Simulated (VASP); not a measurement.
# ZnSe2 (R-3m) in VASP: a series of runs

The runs below take ZnSe2 through single point, relaxation of cell and atoms, with PBE.

All numbers are computed with VASP 6.6.1; they aren't measurements. Logs are shortened: lines on timing, memory, paths and dates and some standing lists are left out, and cuts for length are marked.

## 1. The cell of the first run

It takes space group R-3m (No. 166, trigonal). The conventional cell has a = 3.729 Å, b = 3.729 Å, c = 15.552 Å, α = 90.00°, β = 90.00°, γ = 120.00°. Within 3.4 Å of Zn (site symmetry -3m) lie 6 Se at 2.60 Å. Se (site symmetry 3m) has 3 Zn at 2.60 Å and 3 Se at 3.13 Å within 3.4 Å.

## 2. Single point, PBE

Contents of INCAR:

```
SYSTEM = ZnSe2
  PREC = Accurate
  ENCUT = 520
  EDIFF = 1E-6
  ISMEAR = 0
  SIGMA = 0.1
  LREAL = .False.
  LASPH = .True.
  NELM = 80
  ALGO = Normal
  ISIF = 2
  LWAVE = .False.
  LCHARG = .True.
  GGA = PE
  LELF = .True.
  LVHAR = .True.
  NBANDS = 19
```

Contents of KPOINTS:

```
Automatic mesh
0
Gamma
  6 6 6
  0 0 0
```

Contents of POSCAR:

```
ZnSe2
1.0
    1.8642551873      1.0763282342      5.1840503495
   -1.8642551873      1.0763282342      5.1840503495
    0.0000000000     -2.1526564684      5.1840503495
Zn Se
1 2
Direct
    0.0000000000      0.0000000000      0.0000000000
    0.7601498878      0.7601498878      0.7601498878
    0.2398501122      0.2398501122      0.2398501122
```

Potentials or basis: VASP PAW PBE potentials, release 64 (Zn, Se).

On the command line:

```console
$ cat potpaw_PBE.64/Zn/POTCAR potpaw_PBE.64/Se/POTCAR > POTCAR
$ mpirun -np 1 vasp_std > vasp.out
```

OUTCAR:

```text
SYSTEM = ZnSe2
   PREC = Accurate
   ENCUT = 520
   EDIFF = 1E-6
   ISMEAR = 0
   LREAL = .False.
   LASPH = .True.
   NELM = 80
   ISIF = 2
   GGA = PE

 ion  position               nearest neighbor table
   1  0.000  0.000  0.000-   2 2.60   3 2.60   2 2.60   2 2.60   3 2.60   3 2.60
   2  0.760  0.760  0.760-   1 2.60   1 2.60   1 2.60
   3  0.240  0.240  0.240-   1 2.60   1 2.60   1 2.60

  LATTYP: Found a trigonal (rhomboedric) cell.
 ALAT       =     5.6132261577
 COS(alpha) =     0.7793948558

  Lattice vectors:

 A1 = (   1.8642551873,   1.0763282342,   5.1840503495)
 A2 = (  -1.8642551873,   1.0763282342,   5.1840503495)
 A3 = (   0.0000000000,  -2.1526564684,   5.1840503495)

Analysis of symmetry for initial positions (statically):
=====================================================================
 Subroutine PRICEL returns:
 Original cell was already a primitive cell.

 Routine SETGRP: Setting up the symmetry group for a
 trigonal (rhombohedral) supercell.

 Subroutine GETGRP returns: Found 12 space group operations
 (whereof 12 operations were pure point group operations)
 out of a pool of 12 trial point group operations.

The static configuration has the point symmetry D_3d.

Analysis of symmetry for dynamics (positions and initial velocities):
=====================================================================
 Subroutine PRICEL returns:
 Original cell was already a primitive cell.

 Routine SETGRP: Setting up the symmetry group for a
 trigonal (rhombohedral) supercell.

 Subroutine GETGRP returns: Found 12 space group operations
 (whereof 12 operations were pure point group operations)
 out of a pool of 12 trial point group operations.

The dynamic configuration has the point symmetry D_3d.

 Subroutine INISYM returns: Found 12 space group operations
 (whereof 12 operations are pure point group operations),
 and found     1 'primitive' translations

----------------------------------------------------------------------------------------

                                     Primitive cell

  volume of cell :      62.4124

  direct lattice vectors                    reciprocal lattice vectors
     1.864255187  1.076328234  5.184050349     0.268203625  0.154847435  0.064299787
    -1.864255187  1.076328234  5.184050349    -0.268203625  0.154847435  0.064299787
     0.000000000 -2.152656468  5.184050349     0.000000000 -0.309694871  0.064299787

  length of vectors
     5.613226158  5.613226158  5.613226158     0.316299503  0.316299503  0.316299503

  position of ions in fractional coordinates (direct lattice)
     0.000000000  0.000000000  0.000000000
     0.760149888  0.760149888  0.760149888
     0.239850112  0.239850112  0.239850112

  ion indices of the primitive-cell ions
   primitive index   ion index
                 1           1
                 2           2
                 3           3

----------------------------------------------------------------------------------------

 KPOINTS: Automatic mesh

Automatic generation of k-mesh.
 Grid dimensions read from file:
 generate k-points for:    6    6    6

 Generating k-lattice:

  Cartesian coordinates                     Fractional coordinates (reciprocal lattice)
     0.044700604  0.025807906  0.010716631     0.166666667  0.000000000 -0.000000000
    -0.044700604  0.025807906  0.010716631     0.000000000  0.166666667 -0.000000000
     0.000000000 -0.051615812  0.010716631    -0.000000000 -0.000000000  0.166666667

  Length of vectors
     0.052716584  0.052716584  0.052716584

  Shift w.r.t. Gamma in fractional coordinates (k-lattice)
     0.000000000  0.000000000  0.000000000

 Subroutine IBZKPT returns following result:
 ===========================================

 Found     32 irreducible k-points:

 Following reciprocal coordinates:
            Coordinates               Weight
  0.000000  0.000000  0.000000      1.000000
  0.166667  0.000000 -0.000000      6.000000
  0.333333  0.000000 -0.000000      6.000000
  0.500000  0.000000 -0.000000      3.000000
  0.166667  0.166667 -0.000000      6.000000
  0.333333  0.166667 -0.000000     12.000000
[... 16 lines left out ...]
  0.500000  0.500000  0.166667      6.000000
 -0.333333  0.500000  0.166667     12.000000
 [... further k-points ...]
   k-points           NKPTS =     32   k-points in BZ     NKDIM =     32   number of bands    NBANDS=     19
   number of dos      NEDOS =    301   number of ions     NIONS =      3
   total plane-waves  NPLWV =  74088
   dimension x,y,z NGX =    42 NGY =   42 NGZ =   42
   dimension x,y,z NGXF=    84 NGYF=   84 NGZF=   84
   ions per type =               1   2
   NGX,Y,Z   is equivalent  to a cutoff of  12.44, 12.44, 12.44 a.u.
   NGXF,Y,Z  is equivalent  to a cutoff of  24.88, 24.88, 24.88 a.u.
 SYSTEM =  ZnSe2
   PREC   = accura    normal or accurate (medium, high low for compatibility)
   ISTART =      0    job   : 0-new  1-cont  2-samecut
   ICHARG =      2    charge: 1-file 2-atom 10-const
   ISPIN  =      1    spin polarized calculation?
   LNONCOLLINEAR =      F non collinear calculations
   LSORBIT =      F    spin-orbit coupling
   LASPH  =      T    aspherical Exc in radial PAW
   ENCUT  =  520.0 eV  38.22 Ry    6.18 a.u.  10.44 10.44 10.44*2*pi/ulx,y,z
   NELM   =     80;   NELMIN=  2; NELMDL= -5     # of ELM steps
   EDIFF  = 0.1E-05   stopping-criterion for ELM
   LREAL  =      F    real-space projection
   EDIFFG = 0.1E-04   stopping-criterion for IOM
   NSW    =      0    number of steps for IOM
   IBRION =     -1    ionic relax: 0-MD 1-quasi-New 2-CG
   NFREE  =      0    steps in history (QN), initial steepest desc. (CG)
   ISIF   =      2    stress and relaxation
   ISYM   =      2    0-nonsym 1-usesym 2-fastsym
   POTIM  = 0.5000    time-step for ionic-motion
   TEBEG  =    0.0;   TEEND  =   0.0 temperature during run
   PSTRESS=    0.0 pullay stress
   NELECT =      24.0000    total number of electrons
   NUPDOWN=      -1.0000    fix difference up-down
   EMIN   =  10.00;   EMAX   =-10.00  energy-range for DOS
   EFERMI =   0.00;   METHOD = LEGACY
   ISMEAR =     0;   SIGMA  =   0.10  broadening in eV -4-tet -1-fermi 0-gaus
   EFERMI_NEDOS =   21; number of points for ismear=-14 and -15
   IALGO  =     38    algorithm
   IMIX   =      4    mixing-type and parameters
     AMIX     =   0.40;   BMIX     =  1.00
     AMIX_MAG =   1.60;   BMIX_MAG =  1.00
  volume/ion in A,a.u.               =      20.80       140.39
  Fermi-wavevector in a.u.,A,eV,Ry     =   1.190479  2.249679 19.282723  1.417240
  Thomas-Fermi vector in A             =   2.326563
   LORBIT       =      0    0 simple, 1 ext, 2 COOP (PROOUT), +10 PAW based schemes
   GGA     = PE    functional components
   LHFCALC =     F    Hartree Fock is set to
   AEXX    =    0.0000 exact exchange contribution
   IVDW    =     0    specifies the selected vdW correction
   LEPSILON=     F    determine dielectric tensor
   LRPA    =     F    only Hartree local field effects (RPA)
 non-spin polarized calculation
 Gauss-broadening in eV      SIGMA  =   0.10
  energy-cutoff  :      520.00
  volume of cell :       62.41
 maximum number of plane-waves:      1692
 NGX is ok and might be reduce to    42
   NGX = 21   NGY = 21   NGZ = 21

 number of electron      24.0000004 magnetization

 Free energy of the ion-electron system (eV)
  ---------------------------------------------------
  ext. energy  EPLUGINS =         0.00000000
  ---------------------------------------------------
  free energy    TOTEN  =        -8.26566322 eV

  energy without entropy =       -8.25986934  energy(sigma->0) =       -8.26276628

 E-fermi :   3.3093     XC(G=0): -10.1362

 val. band max:        3.2999482689   @ k =  -0.3333   0.3333   0.1667
 cond. band min:       3.3594404136   @ k =  -0.3333   0.3333   0.0000
 fundamental gap:      0.0594921447
 Fermi energy:         3.3092921453

 k-point     1 :       0.0000    0.0000    0.0000
  band No.  band energies     occupation
      1     -11.0645      2.00000
      2      -8.6135      2.00000
      3      -3.8051      2.00000
      4      -3.7005      2.00000
      5      -3.7005      2.00000
      6      -3.4202      2.00000
[... 11 lines left out ...]
     18      12.1610      0.00000
     19      12.1610      0.00000

 k-point     2 :       0.1667    0.0000   -0.0000
  band No.  band energies     occupation
      1     -10.7953      2.00000
      2      -8.6264      2.00000
      3      -3.7195      2.00000
      4      -3.6742      2.00000
      5      -3.5988      2.00000
      6      -3.4325      2.00000
[... 11 lines left out ...]
     18      12.0652      0.00000
     19      12.9612      0.00000

 k-point     3 :       0.3333    0.0000   -0.0000
  band No.  band energies     occupation
      1     -10.0891      2.00000
      2      -8.7459      2.00000
      3      -3.6496      2.00000
      4      -3.6430      2.00000
      5      -3.5146      2.00000
      6      -3.3837      2.00000
[... 11 lines left out ...]
     18      12.1895      0.00000
     19      13.4979      0.00000

 k-point     4 :       0.5000    0.0000   -0.0000
  band No.  band energies     occupation
      1      -9.4209      2.00000
      2      -9.0736      2.00000
      3      -3.6522      2.00000
      4      -3.6326      2.00000
      5      -3.6082      2.00000
      6      -3.3473      2.00000
[... 11 lines left out ...]
     18      12.4230      0.00000
     19      14.8339      0.00000

 k-point     5 :       0.1667    0.1667   -0.0000
  band No.  band energies     occupation
      1     -10.7609      2.00000
      2      -8.6971      2.00000
      3      -3.6827      2.00000
      4      -3.6721      2.00000
      5      -3.6110      2.00000
      6      -3.4338      2.00000
[... 11 lines left out ...]
     18      12.3858      0.00000
     19      12.6451      0.00000

 k-point     6 :       0.3333    0.1667   -0.0000
  band No.  band energies     occupation
      1     -10.2490      2.00000
      2      -8.7663      2.00000
      3      -3.6753      2.00000
      4      -3.5993      2.00000
      5      -3.5078      2.00000
      6      -3.4145      2.00000
[... 11 lines left out ...]
     18      11.6676      0.00000
     19      12.8337      0.00000

 k-point     7 :       0.5000    0.1667   -0.0000
  band No.  band energies     occupation
      1      -9.5051      2.00000
      2      -8.9618      2.00000
      3      -3.6563      2.00000
      4      -3.5795      2.00000
      5      -3.5471      2.00000
      6      -3.3884      2.00000
[... 11 lines left out ...]
     18      12.0647      0.00000
     19      13.1629      0.00000

 k-point     8 :      -0.3333    0.1667    0.0000
  band No.  band energies     occupation
      1      -9.6057      2.00000
      2      -8.8516      2.00000
      3      -3.6745      2.00000
      4      -3.5640      2.00000
      5      -3.5004      2.00000
      6      -3.3785      2.00000
[... 256 lines left out ...]
 k-point    20 :       0.5000    0.3333    0.1667
  band No.  band energies     occupation
      1      -9.9991      2.00000
      2      -9.1136      2.00000
      3      -3.6890      2.00000
      4      -3.6260      2.00000
      5      -3.4846      2.00000
      6      -3.4365      2.00000
[... 11 lines left out ...]
     18      11.0126      0.00000
     19      12.1056      0.00000

 k-point    21 :      -0.3333    0.3333    0.1667
  band No.  band energies     occupation
      1      -9.3684      2.00000
      2      -9.0819      2.00000
      3      -3.6220      2.00000
      4      -3.6106      2.00000
      5      -3.5498      2.00000
      6      -3.3941      2.00000
[... 11 lines left out ...]
     18      12.3092      0.00000
     19      13.6807      0.00000

 k-point    22 :      -0.1667    0.3333    0.1667
  band No.  band energies     occupation
      1      -9.6137      2.00000
      2      -8.8172      2.00000
      3      -3.6762      2.00000
      4      -3.5674      2.00000
      5      -3.4568      2.00000
      6      -3.3708      2.00000
[... 11 lines left out ...]
     18      12.2609      0.00000
     19      13.4645      0.00000

 k-point    23 :       0.5000    0.5000    0.1667
  band No.  band energies     occupation
      1      -9.7689      2.00000
      2      -9.1261      2.00000
      3      -3.6553      2.00000
      4      -3.6235      2.00000
      5      -3.5112      2.00000
      6      -3.4331      2.00000
[... 11 lines left out ...]
     18      11.5771      0.00000
     19      13.5649      0.00000

 k-point    24 :      -0.3333    0.5000    0.1667
  band No.  band energies     occupation
      1      -9.4007      2.00000
      2      -9.0233      2.00000
      3      -3.6641      2.00000
      4      -3.5906      2.00000
      5      -3.4686      2.00000
      6      -3.4158      2.00000
[... 11 lines left out ...]
     18      12.3551      0.00000
     19      13.6295      0.00000

 [... further k-points ...]

------------------------ aborting loop because EDIFF is reached ----------------------------------------

  FORCE on cell =-STRESS in cart. coord.  units (eV):
  Direction    XX          YY          ZZ          XY          YZ          ZX
  --------------------------------------------------------------------------------------
  -------------------------------------------------------------------------------------
  Total        0.0713585      0.0713585      0.0102497      0.0000000     -0.0000000      0.0000000
  in kB        1.8318335      1.8318335      0.2631179      0.0000000     -0.0000000      0.0000000
  external PRESSURE =       1.3089283 kB  Pullay stress =       0.0000000 kB

 VOLUME and BASIS-vectors are now :
 -----------------------------------------------------------------------------
  energy-cutoff  :      520.00
  volume of cell :       62.41
      direct lattice vectors                 reciprocal lattice vectors
     1.864255187  1.076328234  5.184050349     0.268203625  0.154847435  0.064299787
    -1.864255187  1.076328234  5.184050349    -0.268203625  0.154847435  0.064299787
     0.000000000 -2.152656468  5.184050349     0.000000000 -0.309694871  0.064299787

 POSITION                                       TOTAL-FORCE (eV/Angst)
 -----------------------------------------------------------------------------------
      0.00000      0.00000      0.00000         0.000000      0.000000      0.000000
      0.00000      0.00000     11.82197        -0.000000     -0.000000      0.029013
      0.00000      0.00000      3.73019        -0.000000     -0.000000     -0.029013
 -----------------------------------------------------------------------------------
    total drift:                                0.000000     -0.000000      0.000000

  FREE ENERGIE OF THE ION-ELECTRON SYSTEM (eV)
  ---------------------------------------------------
  free  energy   TOTEN  =        -8.2656632161 eV

  energy  without entropy=       -8.2598693393  energy(sigma->0) =       -8.26276628
```

It took 54 s on 1 thread of Intel Xeon Platinum 8259CL at 2.50GHz (Skylake/Cascade Lake), shared host; peak memory 0.26 GiB.

What came out:

* Free energy: -8.2657 eV
* Pressure: 0.1 GPa
* Largest force: 0.029 eV/Å
* Band gap on the k mesh: zero (bands 12 and 13 overlap by 1.73 eV)

Forces in eV/Å, atoms in the order of the input:
```
Zn   0.000  0.000  0.000
Se   0.000  0.000  0.029
Se   0.000  0.000 -0.029
```

Levels at points of the mesh, in eV from the Fermi level:
| k point | band 8 | band 9 | band 10 | band 11 | band 12 | band 13 | band 14 | band 15 | band 16 | band 17 |
| --- | --- | --- | --- | --- | --- | --- | --- | --- | --- | --- |
| (0.00, 0.00, 0.00) | -5.24 | -0.53 | -0.53 | 0.09 | 0.09 | 0.92 | 3.31 | 4.31 | 6.08 | 6.08 |
| (0.50, 0.00, 0.00) | -4.65 | -4.30 | -2.47 | -1.97 | -1.51 | -1.20 | 3.65 | 4.77 | 9.05 | 9.06 |
| (0.50, 0.50, 0.00) | -5.79 | -5.05 | -2.60 | -0.89 | 0.53 | 0.77 | 1.73 | 5.23 | 5.81 | 6.64 |
| (0.50, 0.50, 0.50) | -2.96 | -2.35 | -0.84 | -0.84 | 0.26 | 0.26 | 5.12 | 5.20 | 7.00 | 7.00 |

## 3. Relaxation of cell and atoms, PBE

This run uses another cell than the first one, of 21.97 Å³/atom.

Contents of INCAR:

```
  ALGO = Normal
  EDIFF = 1E-6
  EDIFFG = -0.04
  ENCUT = 600
  GGA = PE
  IBRION = 2
  ISIF = 3
  ISMEAR = 0
  LASPH = True
  LCHARG = False
  LREAL = False
  LWAVE = False
  NELM = 100
  NSW = 90
  PREC = Accurate
  SIGMA = 0.1
```

Contents of KPOINTS:

```
k-points
0
Gamma
  6 6 6
```

Contents of POSCAR:

```
ZnSe2
1.0
    1.8469569048      1.0663410662      5.5782823278
   -1.8469569048      1.0663410662      5.5782823278
    0.0000000000     -2.1326821323      5.5782823278
Zn Se
1 2
Direct
    0.0000000000      0.0000000000      0.0000000000
    0.7500000000      0.7500000000      0.7500000000
    0.2500000000      0.2500000000      0.2500000000
```

Potentials or basis: VASP PAW PBE potentials, release 64 (Zn, Se).

On the command line:

```console
$ cat potpaw_PBE.64/Zn/POTCAR potpaw_PBE.64/Se/POTCAR > POTCAR
$ mpirun -np 1 vasp_std > vasp.out
```

It took 7.7 min on 1 thread of Intel Xeon Platinum 8259CL at 2.50GHz (Skylake/Cascade Lake), shared host; peak memory 0.37 GiB.

It converged, with:

- Free energy: -8.2656 eV
- Relaxed volume: 20.90 Å³/atom
- Relaxed cell: a = 5.602 Å, b = 5.602 Å, c = 5.602 Å, α = 39.03°, β = 39.03°, γ = 39.03°
- Space group after relaxing (to 0.1 Å): R-3m (No. 166)
- Energy gained by relaxing: 57.2 meV/atom
- Ionic steps: 10
- Pressure after relaxing: -0.2 GPa
- Largest force after relaxing: 0.019 eV/Å
- Band gap on the k mesh: zero (bands 12 and 13 overlap by 1.74 eV)

Forces on the atoms (eV/Å):
```
Zn   0.000  0.000  0.000
Se   0.000  0.000  0.019
Se   0.000  0.000 -0.019
```

Stress tensor (GPa, compression positive):
```
-0.26  0.00  0.00
 0.00 -0.26  0.00
 0.00  0.00  0.03
```

Step by step:
| step | energy change (eV) | largest force (eV/Å) | pressure (GPa) | volume (Å³) |
| --- | --- | --- | --- | --- |
| 1 | 0.0000 | 0.6517 | 0.85 | 65.92 |
| 2 | -0.0371 | 0.3882 | -1.13 | 67.03 |
| 3 | -0.0477 | 0.1771 | -2.76 | 68.12 |
| 4 | -0.0719 | 0.1711 | -2.68 | 67.50 |
| 5 | -0.1380 | 0.0810 | -2.33 | 65.63 |
| 6 | -0.1105 | 0.6005 | 0.41 | 61.86 |
| 7 | -0.1617 | 0.0384 | -1.73 | 64.39 |
| 8 | -0.1641 | 0.1247 | -1.39 | 63.87 |
| 9 | -0.1713 | 0.0087 | -0.32 | 62.91 |
| 10 | -0.1717 | 0.0192 | -0.16 | 62.69 |

Final structure:
```
Zn Se
1.0
     1.87135    1.08042    5.16807
    -1.87135    1.08042    5.16807
     0.00000   -2.16085    5.16807
Zn Se
1 2
Direct
  0.00000 0.00000 0.00000
  0.76004 0.76004 0.76004
  0.23996 0.23996 0.23996
```

Levels at points of the mesh, in eV from the Fermi level:
| k point | band 8 | band 9 | band 10 | band 11 | band 12 | band 13 | band 14 | band 15 | band 16 |
| --- | --- | --- | --- | --- | --- | --- | --- | --- | --- |
| (0.00, 0.00, 0.00) | -5.20 | -0.57 | -0.57 | 0.05 | 0.05 | 0.91 | 3.24 | 4.26 | 6.03 |
| (0.50, 0.00, 0.00) | -4.65 | -4.27 | -2.47 | -1.97 | -1.54 | -1.23 | 3.62 | 4.77 | 9.08 |
| (0.50, 0.50, 0.00) | -5.79 | -5.03 | -2.64 | -0.86 | 0.51 | 0.76 | 1.71 | 5.23 | 5.83 |
| (0.50, 0.50, 0.50) | -2.96 | -2.31 | -0.88 | -0.88 | 0.22 | 0.22 | 5.09 | 5.13 | 6.95 |
